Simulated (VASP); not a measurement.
# Al27H (a cell with a defect) in VASP: single point with r2SCAN

Aim: the single point of Al27H (a cell with a defect) with r2SCAN.

Program: VASP 6.6.1. These are calculated values, not measurements. Logs are shortened: lines on timing, memory, paths and dates and some standing lists are left out, and cuts for length are marked.

### 1 The cell of the first run

The cell holds a defect, 28 atoms: a = 8.467 Å, b = 8.467 Å, c = 8.467 Å, α = 60.00°, β = 60.00°, γ = 60.00°.

### 2 Single point, r2SCAN

POSCAR

```
Al27H
1.0
    0.0000000000      5.9868466466      5.9868466466
    5.9868466466      0.0000000000      5.9868466466
    5.9868466466      5.9868466466      0.0000000000
Al H
27 1
Direct
    0.0027266020     -0.0027266020     -0.0027266020
    0.0027266020     -0.0027266020      0.3360599353
    0.0002189933     -0.0002189933      0.6666666667
    0.0027266020      0.3360599353     -0.0027266020
   -0.0003554756      0.3329778577      0.3329778577
   -0.0003554756      0.3329778577      0.6677330936
    0.0002189933      0.6666666667     -0.0002189933
   -0.0003554756      0.6677330936      0.3329778577
    0.0002189933      0.6666666667      0.6666666667
    0.3322669064      0.0003554756      0.0003554756
    0.3333333333     -0.0002189933      0.3335523266
    0.3333333333     -0.0002189933      0.6666666667
    0.3333333333      0.3335523266     -0.0002189933
    0.3343997602      0.3329778577      0.3329778577
    0.3333333333      0.3335523266      0.6666666667
    0.3333333333      0.6666666667     -0.0002189933
    0.3333333333      0.6666666667      0.3335523266
    0.3333333333      0.6666666667      0.6666666667
    0.6670221423      0.0003554756      0.0003554756
    0.6639400647     -0.0027266020      0.3360599353
    0.6670221423      0.0003554756      0.6656002398
    0.6639400647      0.3360599353     -0.0027266020
    0.6639400647      0.3360599353      0.3360599353
    0.6664476734      0.3335523266      0.6666666667
    0.6670221423      0.6656002398      0.0003554756
    0.6664476734      0.6666666667      0.3335523266
    0.6664476734      0.6666666667      0.6666666667
   -0.1666666667      0.1666666667      0.1666666667
```

INCAR.step1

```
SYSTEM = Al27H
PREC = Accurate
ENCUT = 520
ISMEAR = 1
SIGMA = 0.1
LREAL = Auto
LASPH = .TRUE.
NELM = 80
NBANDS = 61
GGA = PE
ALGO = Normal
EDIFF = 1E-4
LWAVE = .TRUE.
LCHARG = .FALSE.
```

INCAR.step2

```
SYSTEM = Al27H
PREC = Accurate
ENCUT = 520
EDIFF = 1E-7
ISMEAR = 1
SIGMA = 0.1
LREAL = Auto
LASPH = .TRUE.
NELM = 80
ALGO = Normal
ISIF = 2
LWAVE = .FALSE.
LCHARG = .TRUE.
METAGGA = R2SCAN
LMIXTAU = .TRUE.
LELF = .TRUE.
LVHAR = .TRUE.
NBANDS = 61
ISTART = 1
```

KPOINTS

```
regular mesh
0
G
  4 4 4
  0 0 0
```

Potentials or basis: VASP PAW PBE potentials, release 64 (Al, H).

Started as:

```bash
> cat potpaw_PBE.64/Al/POTCAR potpaw_PBE.64/H/POTCAR > POTCAR
> cp INCAR.step1 INCAR
> mpirun -np 1 vasp_std > vasp.out
> cp INCAR.step2 INCAR
> mpirun -np 1 vasp_std > vasp.out
```

OUTCAR:

```text
SYSTEM = Al27H
   PREC = Accurate
   ENCUT = 520
   EDIFF = 1E-7
   ISMEAR = 1
   LREAL = Auto
   LASPH = .TRUE.
   NELM = 80
   ISIF = 2
   METAGGA = R2SCAN
   ISTART = 1

 ion  position               nearest neighbor table
   1  0.003  0.997  0.997-  28 2.03   7 2.80  12 2.80  16 2.80   3 2.80  10 2.82   6 2.82   8 2.82
                            19 2.82   2 2.87  20 2.87  22 2.87   4 2.87
   2  0.003  0.997  0.336-  28 2.03  17 2.80  11 2.80   9 2.80   3 2.80   8 2.82  10 2.82   5 2.82
                            21 2.82  20 2.87   1 2.87  23 2.87   4 2.87
   3  0.000  1.000  0.667-   1 2.80   2 2.80   7 2.82   9 2.82  12 2.82  18 2.82  11 2.82  19 2.82
                             6 2.82   5 2.82  21 2.82  24 2.83
   4  0.003  0.336  0.997-  28 2.03  15 2.80  13 2.80   9 2.80   7 2.80   6 2.82  10 2.82   5 2.82
                            25 2.82  22 2.87  23 2.87   2 2.87   1 2.87
   5  1.000  0.333  0.333-  23 2.82   4 2.82   2 2.82  13 2.82  11 2.82  24 2.82  26 2.82   7 2.82
                             3 2.82  14 2.83   6 2.83   8 2.83
   6  1.000  0.333  0.668-   4 2.82  22 2.82   1 2.82  15 2.82  12 2.82  24 2.82   3 2.82  27 2.82
                             9 2.82  14 2.83   8 2.83   5 2.83
   7  0.000  0.667  1.000-   1 2.80   4 2.80   3 2.82   9 2.82  16 2.82  18 2.82  13 2.82  19 2.82
                             8 2.82   5 2.82  25 2.82  26 2.83
   8  1.000  0.668  0.333-   2 2.82  20 2.82   1 2.82  17 2.82  16 2.82  26 2.82   7 2.82  27 2.82
                             9 2.82  14 2.83   5 2.83   6 2.83
   9  0.000  0.667  0.667-   2 2.80   4 2.80   3 2.82   7 2.82  18 2.82  17 2.82  15 2.82  21 2.82
[... 22 lines left out ...]
                            14 2.82  23 2.87   1 2.87   2 2.87  22 2.87
  21  0.667  0.000  0.666-  23 2.82  20 2.82   2 2.82  27 2.82   9 2.82  24 2.82  15 2.82  12 2.82
                             3 2.82  25 2.83  19 2.83  10 2.83
  22  0.664  0.336  0.997-  28 2.03  24 2.80  27 2.80  16 2.80  13 2.80   6 2.82  19 2.82  14 2.82
                            25 2.82   4 2.87   1 2.87  20 2.87  23 2.87
  23  0.664  0.336  0.336-  28 2.03  17 2.80  24 2.80  26 2.80  15 2.80   5 2.82  25 2.82  14 2.82
                            21 2.82   4 2.87  20 2.87   2 2.87  22 2.87
  24  0.666  0.334  0.667-  22 2.80  23 2.80  13 2.82  15 2.82  18 2.82  26 2.82  27 2.82  19 2.82
                             6 2.82   5 2.82  21 2.82   3 2.83
  25  0.667  0.666  0.000-  23 2.82  22 2.82   4 2.82  27 2.82   9 2.82  26 2.82  17 2.82   7 2.82
                            16 2.82  19 2.83  21 2.83  10 2.83
  26  0.666  0.667  0.334-  20 2.80  23 2.80  11 2.82  17 2.82  18 2.82  24 2.82  27 2.82  19 2.82
                             8 2.82  25 2.82   5 2.82   7 2.83
  27  0.666  0.667  0.667-  20 2.80  22 2.80  12 2.82  16 2.82  18 2.82  24 2.82  26 2.82  25 2.82
                            21 2.82   8 2.82   6 2.82   9 2.83
  28  0.833  0.167  0.167-  23 2.03   4 2.03  20 2.03  22 2.03   2 2.03   1 2.03

  LATTYP: Found a face centered cubic cell.
 ALAT       =    11.9736932932

  Lattice vectors:

 A1 = (   0.0000000000,   5.9868466466,   5.9868466466)
 A2 = (   5.9868466466,   0.0000000000,   5.9868466466)
[... 181 lines left out ...]
   EFERMI_NEDOS =   21; number of points for ismear=-14 and -15
   IALGO  =     38    algorithm
   IMIX   =      4    mixing-type and parameters
     AMIX     =   0.40;   BMIX     =  1.00
     AMIX_MAG =   1.60;   BMIX_MAG =  1.00
  volume/ion in A,a.u.               =      15.33       103.43
  Fermi-wavevector in a.u.,A,eV,Ry     =   0.942912  1.781846 12.096718  0.889084
  Thomas-Fermi vector in A             =   2.070568
   LORBIT       =      0    0 simple, 1 ext, 2 COOP (PROOUT), +10 PAW based schemes
   METAGGA = R2SCAN    functional components
   LHFCALC =     F    Hartree Fock is set to
   AEXX    =    0.0000 exact exchange contribution
   IVDW    =     0    specifies the selected vdW correction
   LEPSILON=     F    determine dielectric tensor
   LRPA    =     F    only Hartree local field effects (RPA)
 non-spin polarized calculation
 Methfessel and Paxton  Order N= 1 SIGMA  =   0.10
  energy-cutoff  :      520.00
  volume of cell :      429.17
 maximum number of plane-waves:     11618
 NGX is ok and might be reduce to    64

 number of electron      82.0000000 magnetization

 Free energy of the ion-electron system (eV)
  ---------------------------------------------------
  ext. energy  EPLUGINS =         0.00000000
  ---------------------------------------------------
  free energy    TOTEN  =      -184.74557643 eV

  energy without entropy =     -184.73537062  energy(sigma->0) =     -184.74217449

 E-fermi :   8.3233     XC(G=0): -11.0777

 val. band max:        8.3165333713   @ k =   0.2500   0.2500   0.0000
 cond. band min:       8.3247303508   @ k =   0.2500   0.2500   0.0000
 fundamental gap:      0.0081969795
 Fermi energy:         8.3232751895

 k-point     1 :       0.0000    0.0000    0.0000
  band No.  band energies     occupation
      1      -3.8761      2.00000
      2      -1.7711      2.00000
      3      -0.4604      2.00000
      4      -0.4604      2.00000
      5      -0.4604      2.00000
      6      -0.4086      2.00000
[... 437 lines left out ...]
     52      10.1671     -0.00000
     53      11.3810      0.00000
 [bands above 53 left out]

------------------------ aborting loop because EDIFF is reached ----------------------------------------

  FORCE on cell =-STRESS in cart. coord.  units (eV):
  Direction    XX          YY          ZZ          XY          YZ          ZX
  --------------------------------------------------------------------------------------
  -------------------------------------------------------------------------------------
  Total        1.1491452      1.1491452      1.1491452      0.0000000      0.0000000     -0.0000000
  in kB        4.2900375      4.2900375      4.2900375      0.0000000      0.0000000     -0.0000000
  external PRESSURE =       4.2900375 kB  Pullay stress =       0.0000000 kB

 VOLUME and BASIS-vectors are now :
 -----------------------------------------------------------------------------
  energy-cutoff  :      520.00
  volume of cell :      429.17
      direct lattice vectors                 reciprocal lattice vectors
     0.000000000  5.986846647  5.986846647    -0.083516420  0.083516420  0.083516420
     5.986846647  0.000000000  5.986846647     0.083516420 -0.083516420  0.083516420
     5.986846647  5.986846647  0.000000000     0.083516420  0.083516420 -0.083516420

 POSITION                                       TOTAL-FORCE (eV/Angst)
 -----------------------------------------------------------------------------------
     11.94105      5.98685      5.98685         0.004919      0.000000     -0.000000
      7.98246      2.02826      5.98685        -0.000000     -0.004919     -0.000000
      9.97677      3.99254      5.98685         0.000917     -0.000917     -0.000000
      7.98246      5.98685      2.02826        -0.000000      0.000000     -0.004919
      3.98697      7.97821      7.97821         0.000637      0.000637      0.000637
      5.99110      9.98233      7.97821        -0.000637     -0.000637      0.000637
[... 20 lines left out ...]
      7.98246      7.98115      7.98115        -0.000000      0.000917      0.000917
      1.99562      5.98685      5.98685        -0.000000      0.000000     -0.000000
 -----------------------------------------------------------------------------------
    total drift:                               -0.001471     -0.000001     -0.000001

  FREE ENERGIE OF THE ION-ELECTRON SYSTEM (eV)
  ---------------------------------------------------
  free  energy   TOTEN  =      -184.7455764291 eV

  energy  without entropy=     -184.7353706163  energy(sigma->0) =     -184.74217449
```

OUTCAR.step1:

```text
SYSTEM = Al27H
   PREC = Accurate
   ENCUT = 520
   ISMEAR = 1
   LREAL = Auto
   LASPH = .TRUE.
[... 764 lines left out ...]
      5.99110      9.98233      7.97821        -0.005199     -0.005199      0.005199
[... 20 lines left out ...]
      7.98246      7.98115      7.98115        -0.000000      0.012664      0.012664
      1.99562      5.98685      5.98685        -0.000000      0.000000     -0.000000
 -----------------------------------------------------------------------------------
    total drift:                               -0.000002     -0.000000     -0.000000

  FREE ENERGIE OF THE ION-ELECTRON SYSTEM (eV)
  ---------------------------------------------------
  free  energy   TOTEN  =      -103.7950711453 eV

  energy  without entropy=     -103.8046898686  energy(sigma->0) =     -103.79827739
```

It took 15 min on 1 thread of AMD EPYC 9R45 (Zen 5), shared host; peak memory 0.64 GiB.

Results:

```
Free energy            : -184.7456 eV
Pressure               : 0.4 GPa
Largest force          : 0.005 eV/Å
Band gap on the k mesh : zero (bands 41 and 42 overlap by 1.01 eV)
```

Forces on the atoms (eV/Å):
```
Al   0.005  0.000  0.000
Al   0.000 -0.005  0.000
Al   0.001 -0.001  0.000
Al   0.000  0.000 -0.005
Al   0.001  0.001  0.001
Al  -0.001 -0.001  0.001
Al   0.001  0.000 -0.001
Al  -0.001  0.001 -0.001
Al   0.000 -0.001 -0.001
Al  -0.001  0.001  0.001
Al   0.000 -0.001  0.001
Al   0.001  0.000  0.001
Al   0.000  0.001 -0.001
Al   0.001 -0.001 -0.001
Al  -0.001  0.000 -0.001
Al   0.001  0.001  0.000
Al  -0.001 -0.001  0.000
Al   0.000  0.000  0.000
Al  -0.001 -0.001 -0.001
Al   0.000  0.000  0.005
Al   0.001  0.001 -0.001
Al   0.000  0.005  0.000
Al  -0.005  0.000  0.000
Al  -0.001  0.001  0.000
Al   0.001 -0.001  0.001
Al  -0.001  0.000  0.001
Al   0.000  0.001  0.001
H    0.000  0.000  0.000
```

Levels at points of the mesh, in eV from the Fermi level:
```
           k point  band 38  band 39  band 40  band 41  band 42  band 43
(0.00, 0.00, 0.00)    -1.11    -1.09    -0.84     0.56     0.56     0.56
(0.50, 0.00, 0.00)    -0.66    -0.66    -0.63     0.39     1.02     1.09
(0.50, 0.50, 0.00)    -0.63    -0.59    -0.59     0.80     0.84     0.88
```

Caveat: the PAW data sets were made with another functional, which shifts forces and pressure a little.
